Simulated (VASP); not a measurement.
Input of a VASP 6.6.1 run:

File POSCAR:

```
Nb
1.0
   -1.6478402796      1.6478402796      1.6478402796
    1.6478402796     -1.6478402796      1.6478402796
    1.6478402796      1.6478402796     -1.6478402796
Nb
1
Direct
    0.0000000000      0.0000000000      0.0000000000
```

The input INCAR.step1:

```
SYSTEM = Nb
  ALGO = Normal
  EDIFF = 1E-5
  ENCUT = 550
  GGA = PE
  GGA_COMPAT = .False.
  ISMEAR = 0
  LASPH = .True.
  LCHARG = .False.
  LREAL = .False.
  LWAVE = .True.
  NBANDS = 12
  NELM = 120
  PREC = Accurate
  SIGMA = 0.1
```

The input INCAR.step2:

```
SYSTEM = Nb
  ALGO = Normal
  BPARAM = 11.95
  CPARAM = 0.0093
  EDIFF = 1E-6
  ENCUT = 550
  GGA_COMPAT = .False.
  ISIF = 2
  ISMEAR = 0
  ISTART = 1
  IVDW_NL = 2
  LASPH = .True.
  LCHARG = .False.
  LMIXTAU = .True.
  LREAL = .False.
  LUSE_VDW = .True.
  LWAVE = .False.
  METAGGA = R2SCAN
  NBANDS = 12
  NELM = 120
  PREC = Accurate
  SIGMA = 0.1
```

The input KPOINTS:

```
k-points
0
Gamma
  18 18 18
  0 0 0
```

Potentials or basis: VASP PAW PBE potentials, release 64 (Nb_sv).

Command:

```console
$ cat potpaw_PBE.64/Nb_sv/POTCAR > POTCAR
$ cp INCAR.step1 INCAR
$ mpirun -np 1 vasp_std > vasp.out
$ cp INCAR.step2 INCAR
$ mpirun -np 1 vasp_std > vasp.out
```

Question: Estimate the band gap on the k mesh.

Answer: Zero (an odd number of electrons rules out a gap without spin polarisation).

Question: Estimate the pressure.

Answer: 0.0 GPa.

Caveat: the PAW data sets were made with another functional, which shifts forces and pressure a little.

Time and hardware: the VASP run behind this took 92 s on one MPI rank of Intel Xeon 8481C. The host was shared with other jobs.
